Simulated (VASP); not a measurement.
# Cr (Pm-3m) in VASP: further runs, part 2 of 2

VASP 6.6.1. Earlier steps stand in the parts before.

### Step 3. Single point, BLYP

This run uses another cell than the first one, of 13.27 Å³/atom, 1.042 times its volume.

File INCAR:

```
AGGAC    = 1.0          
AGGAX    = 1.0          
ALDAC    = 0.0          
ALDAX    = 1.0          
ALGO     = Normal         # electronic algorithm
EDIFF    = 1E-6           # SCF threshold, eV
ENCUT    = 520            # plane-wave cutoff, eV
GGA      = B5             # functional
ISIF     = 2              # what is computed and relaxed
ISMEAR   = -1             # smearing method
LASPH    = True           # aspherical terms in the spheres
LCHARG   = False          # write CHGCAR
LREAL    = False          # projectors in reciprocal space
LWAVE    = False          # write WAVECAR
NBANDS   = 12             # bands
NELM     = 80             # most SCF steps
PREC     = Accurate       # precision mode
SIGMA    = 0.1            # smearing width, eV
```

File KPOINTS:

```
k-points
0
Gamma
  15 15 15
```

File POSCAR:

```
Cr
1.0
    2.3675941668      0.0000000000      0.0000000000
    0.0000000000      2.3675941668      0.0000000000
    0.0000000000      0.0000000000      2.3675941668
Cr
1
Direct
    0.0000000000      0.0000000000      0.0000000000
```

Potentials or basis: VASP PAW PBE potentials, release 64 (Cr_pv).

On the command line:

```sh
$ cat potpaw_PBE.64/Cr_pv/POTCAR > POTCAR
$ mpirun -np 1 vasp_std > vasp.out
```

OUTCAR:

```text
EDIFF = 1E-6
   ENCUT = 520
   GGA = B5
   ISIF = 2
   ISMEAR = -1
   LASPH = True
   LREAL = False
   NELM = 80
   PREC = Accurate

 ion  position               nearest neighbor table
   1  0.000  0.000  0.000-

  LATTYP: Found a simple cubic cell.
 ALAT       =     2.3675941668

  Lattice vectors:

 A1 = (   2.3675941668,   0.0000000000,   0.0000000000)
 A2 = (   0.0000000000,   2.3675941668,   0.0000000000)
 A3 = (   0.0000000000,   0.0000000000,   2.3675941668)

Analysis of symmetry for initial positions (statically):
=====================================================================
 Subroutine PRICEL returns:
 Original cell was already a primitive cell.

 Routine SETGRP: Setting up the symmetry group for a
 simple cubic supercell.

 Subroutine GETGRP returns: Found 48 space group operations
 (whereof 48 operations were pure point group operations)
 out of a pool of 48 trial point group operations.

The static configuration has the point symmetry O_h .

Analysis of symmetry for dynamics (positions and initial velocities):
=====================================================================
 Subroutine PRICEL returns:
 Original cell was already a primitive cell.

 Routine SETGRP: Setting up the symmetry group for a
 simple cubic supercell.

 Subroutine GETGRP returns: Found 48 space group operations
 (whereof 48 operations were pure point group operations)
 out of a pool of 48 trial point group operations.

The dynamic configuration has the point symmetry O_h .

 Subroutine INISYM returns: Found 48 space group operations
 (whereof 48 operations are pure point group operations),
 and found     1 'primitive' translations

----------------------------------------------------------------------------------------

                                     Primitive cell

  volume of cell :      13.2716

  direct lattice vectors                    reciprocal lattice vectors
     2.367594167  0.000000000  0.000000000     0.422369684  0.000000000  0.000000000
     0.000000000  2.367594167  0.000000000     0.000000000  0.422369684  0.000000000
     0.000000000  0.000000000  2.367594167     0.000000000  0.000000000  0.422369684

  length of vectors
     2.367594167  2.367594167  2.367594167     0.422369684  0.422369684  0.422369684

  position of ions in fractional coordinates (direct lattice)
     0.000000000  0.000000000  0.000000000

  ion indices of the primitive-cell ions
   primitive index   ion index
                 1           1

----------------------------------------------------------------------------------------

 KPOINTS: k-points

Automatic generation of k-mesh.
 Grid dimensions read from file:
 generate k-points for:   15   15   15

 Generating k-lattice:

  Cartesian coordinates                     Fractional coordinates (reciprocal lattice)
     0.028157979  0.000000000  0.000000000     0.066666667  0.000000000  0.000000000
     0.000000000  0.028157979  0.000000000     0.000000000  0.066666667  0.000000000
     0.000000000  0.000000000  0.028157979     0.000000000  0.000000000  0.066666667

  Length of vectors
     0.028157979  0.028157979  0.028157979

  Shift w.r.t. Gamma in fractional coordinates (k-lattice)
     0.000000000  0.000000000  0.000000000

 Subroutine IBZKPT returns following result:
 ===========================================

 Found    120 irreducible k-points:

 Following reciprocal coordinates:
            Coordinates               Weight
  0.000000  0.000000  0.000000      1.000000
  0.066667  0.000000  0.000000      6.000000
  0.133333  0.000000  0.000000      6.000000
  0.200000  0.000000  0.000000      6.000000
  0.266667  0.000000  0.000000      6.000000
  0.333333  0.000000  0.000000      6.000000
[... 16 lines left out ...]
  0.266667  0.200000  0.000000     24.000000
  0.333333  0.200000  0.000000     24.000000
 [... further k-points ...]
   k-points           NKPTS =    120   k-points in BZ     NKDIM =    120   number of bands    NBANDS=     12
   number of dos      NEDOS =    301   number of ions     NIONS =      1
   total plane-waves  NPLWV =   5832
   dimension x,y,z NGX =    18 NGY =   18 NGZ =   18
   dimension x,y,z NGXF=    36 NGYF=   36 NGZF=   36
   ions per type =               1
   NGX,Y,Z   is equivalent  to a cutoff of  12.64, 12.64, 12.64 a.u.
   NGXF,Y,Z  is equivalent  to a cutoff of  25.28, 25.28, 25.28 a.u.
 SYSTEM =  unknown system
   PREC   = accura    normal or accurate (medium, high low for compatibility)
   ISTART =      0    job   : 0-new  1-cont  2-samecut
   ICHARG =      2    charge: 1-file 2-atom 10-const
   ISPIN  =      1    spin polarized calculation?
   LNONCOLLINEAR =      F non collinear calculations
   LSORBIT =      F    spin-orbit coupling
   LASPH  =      T    aspherical Exc in radial PAW
   ENCUT  =  520.0 eV  38.22 Ry    6.18 a.u.   4.40  4.40  4.40*2*pi/ulx,y,z
   NELM   =     80;   NELMIN=  2; NELMDL= -5     # of ELM steps
   EDIFF  = 0.1E-05   stopping-criterion for ELM
   LREAL  =      F    real-space projection
   EDIFFG = 0.1E-04   stopping-criterion for IOM
   NSW    =      0    number of steps for IOM
   IBRION =     -1    ionic relax: 0-MD 1-quasi-New 2-CG
   NFREE  =      0    steps in history (QN), initial steepest desc. (CG)
   ISIF   =      2    stress and relaxation
   ISYM   =      2    0-nonsym 1-usesym 2-fastsym
   POTIM  = 0.5000    time-step for ionic-motion
   TEBEG  =    0.0;   TEEND  =   0.0 temperature during run
   PSTRESS=    0.0 pullay stress
   NELECT =      12.0000    total number of electrons
   NUPDOWN=      -1.0000    fix difference up-down
   EMIN   =  10.00;   EMAX   =-10.00  energy-range for DOS
   EFERMI =   0.00;   METHOD = LEGACY
   ISMEAR =    -1;   SIGMA  =   0.10  broadening in eV -4-tet -1-fermi 0-gaus
   EFERMI_NEDOS =   21; number of points for ismear=-14 and -15
   IALGO  =     38    algorithm
   IMIX   =      4    mixing-type and parameters
     AMIX     =   0.40;   BMIX     =  1.00
     AMIX_MAG =   1.60;   BMIX_MAG =  1.00
  volume/ion in A,a.u.               =      13.27        89.56
  Fermi-wavevector in a.u.,A,eV,Ry     =   1.583050  2.991531 34.096847  2.506048
  Thomas-Fermi vector in A             =   2.682880
   LORBIT       =      0    0 simple, 1 ext, 2 COOP (PROOUT), +10 PAW based schemes
   GGA     = B5    functional components
   LHFCALC =     F    Hartree Fock is set to
   AEXX    =    0.0000 exact exchange contribution
   IVDW    =     0    specifies the selected vdW correction
   LEPSILON=     F    determine dielectric tensor
   LRPA    =     F    only Hartree local field effects (RPA)
 non-spin polarized calculation
  energy-cutoff  :      520.00
  volume of cell :       13.27
 maximum number of plane-waves:       370
 NGX is ok and might be reduce to    18
   NGX =  9   NGY =  9   NGZ =  9

 number of electron      12.0000023 magnetization

 Free energy of the ion-electron system (eV)
  ---------------------------------------------------
  ext. energy  EPLUGINS =         0.00000000
  ---------------------------------------------------
  free energy    TOTEN  =        -7.50667866 eV

  energy without entropy =       -7.45530662  energy(sigma->0) =       -7.48099264

 E-fermi :   9.6365     XC(G=0): -12.1658

 val. band max:        9.6358084589   @ k =   0.4667   0.2667   0.0667
 cond. band min:       9.6405166486   @ k =   0.4667   0.4667   0.1333
 fundamental gap:      0.0047081897
 Fermi energy:         9.6364806712

 k-point     1 :       0.0000    0.0000    0.0000
  band No.  band energies     occupation
      1     -32.7583      2.00000
      2     -32.7583      2.00000
      3     -32.7583      2.00000
      4       2.6580      2.00000
      5       6.5842      2.00000
      6       6.5842      2.00000
      7      12.0072      0.00000
      8      12.0072      0.00000
      9      12.0072      0.00000
     10      16.8245      0.00000
     11      28.9505      0.00000
     12      28.9505      0.00000

 k-point     2 :       0.0667    0.0000    0.0000
  band No.  band energies     occupation
      1     -32.8004      2.00000
      2     -32.7547      2.00000
      3     -32.7547      2.00000
      4       2.7963      2.00000
      5       6.6130      2.00000
      6       6.6823      2.00000
      7      11.9145      0.00000
      8      11.9146      0.00000
      9      12.0143      0.00000
     10      16.8245      0.00000
     11      27.6839      0.00000
     12      29.1593      0.00000
[... 316 lines left out ...]
 k-point    24 :       0.3333    0.2000    0.0000
  band No.  band energies     occupation
      1     -33.4258      2.00000
      2     -33.0136      2.00000
      3     -32.6685      2.00000
      4       6.0825      2.00000
      5       7.5328      2.00000
      6       8.7026      1.99982
      7      10.6846      0.00006
      8      10.8255      0.00001
      9      11.5105      0.00000
     10      16.8246      0.00000
     11      19.6547      0.00000
     12      26.1543      0.00000

 [... further k-points ...]
[... 5 lines left out ...]
  --------------------------------------------------------------------------------------
  -------------------------------------------------------------------------------------
  Total        0.0496565      0.0496565      0.0496565      0.0000000      0.0000000      0.0000000
  in kB        5.9946616      5.9946616      5.9946616      0.0000000      0.0000000      0.0000000
  external PRESSURE =       5.9946616 kB  Pullay stress =       0.0000000 kB

 VOLUME and BASIS-vectors are now :
 -----------------------------------------------------------------------------
  energy-cutoff  :      520.00
  volume of cell :       13.27
      direct lattice vectors                 reciprocal lattice vectors
     2.367594167  0.000000000  0.000000000     0.422369684  0.000000000  0.000000000
     0.000000000  2.367594167  0.000000000     0.000000000  0.422369684  0.000000000
     0.000000000  0.000000000  2.367594167     0.000000000  0.000000000  0.422369684

 POSITION                                       TOTAL-FORCE (eV/Angst)
 -----------------------------------------------------------------------------------
      0.00000      0.00000      0.00000         0.000000      0.000000      0.000000
 -----------------------------------------------------------------------------------
    total drift:                               -0.000000      0.000000     -0.000000

  FREE ENERGIE OF THE ION-ELECTRON SYSTEM (eV)
  ---------------------------------------------------
  free  energy   TOTEN  =        -7.5066786600 eV

  energy  without entropy=       -7.4553066169  energy(sigma->0) =       -7.48099264
```

It took 7.2 s on 1 thread of Intel Xeon 6975P-C (Granite Rapids), shared host; peak memory 0.13 GiB.

What came out:

```
Free energy            : -7.5067 eV
Pressure               : 0.6 GPa
Band gap on the k mesh : zero (band 6 reaches 10.62 eV, above the bottom of band 7 at 8.99 eV)
```

Caveat: the PAW data sets were made with another functional, which shifts forces and pressure a little; the run has no spin polarisation.

### Step 4. Single point, BLYP (volume scaled by 1.04)

File INCAR:

```
SYSTEM = Cr
PREC = Accurate ; ENCUT = 520
EDIFF = 1E-6 ; ISMEAR = -1
SIGMA = 0.1 ; LREAL = .FALSE.
LASPH = .TRUE. ; NELM = 100
ALGO = Normal ; ISIF = 2
LWAVE = .FALSE. ; LCHARG = .FALSE.
GGA = B5 ; ALDAX = 1.0
AGGAX = 1.0 ; AGGAC = 1.0
ALDAC = 0.0 ; NBANDS = 12
```

File KPOINTS:

```
regular mesh
0
G
  15 15 15
  0 0 0
```

File POSCAR:

```
Cr
1.0
    2.3987502945      0.0000000000      0.0000000000
    0.0000000000      2.3987502945      0.0000000000
    0.0000000000      0.0000000000      2.3987502945
Cr
1
Direct
    0.0000000000      0.0000000000      0.0000000000
```

On the command line:

```sh
$ cat potpaw_PBE.64/Cr_pv/POTCAR > POTCAR
$ mpirun -np 1 vasp_std > vasp.out
```

It took 7 s on 1 thread of Intel Xeon 6975P-C (Granite Rapids), shared host; peak memory 0.13 GiB.

Results (log left out):

- Free energy: -7.4983 eV
- Pressure: -5.7 GPa
- Band gap on the k mesh: zero (band 6 reaches 10.09 eV, above the bottom of band 7 at 8.54 eV)

Levels at points of the mesh, in eV from the Fermi level:
```
           k point  band 2  band 3  band 4  band 5  band 6  band 7  band 8  band 9  band 10  band 11
(0.00, 0.00, 0.00)  -42.44  -42.44   -6.83   -2.90   -2.90    2.25    2.25    2.25     7.16    18.83
```

Caveat: the cell differs from its parent crystal (volume scaled by 1.04); the PAW data sets were made with another functional, which shifts forces and pressure a little; the run has no spin polarisation.

### Step 5. The runs side by side

```csv
cell,gap on the mesh (eV),pressure (GPa)
"a = 2.336 Å, 1 atom",none,8.3
"a = 2.368 Å, 1 atom",none,0.6
"a = 2.399 Å, 1 atom",none,-5.7
```

Alike in all rows: task single point; level BLYP; potentials or basis VASP PAW PBE potentials, release 64 (Cr_pv); no spin polarisation; k mesh 15 × 15 × 15; cutoff (eV) 520; smearing fermi-dirac 0.1 eV.

Caveats: the PAW data sets were made with another functional, which shifts forces and pressure a little; the run has no spin polarisation.

Total energies depend on the potentials used, so only differences within one code and one set of settings carry meaning.
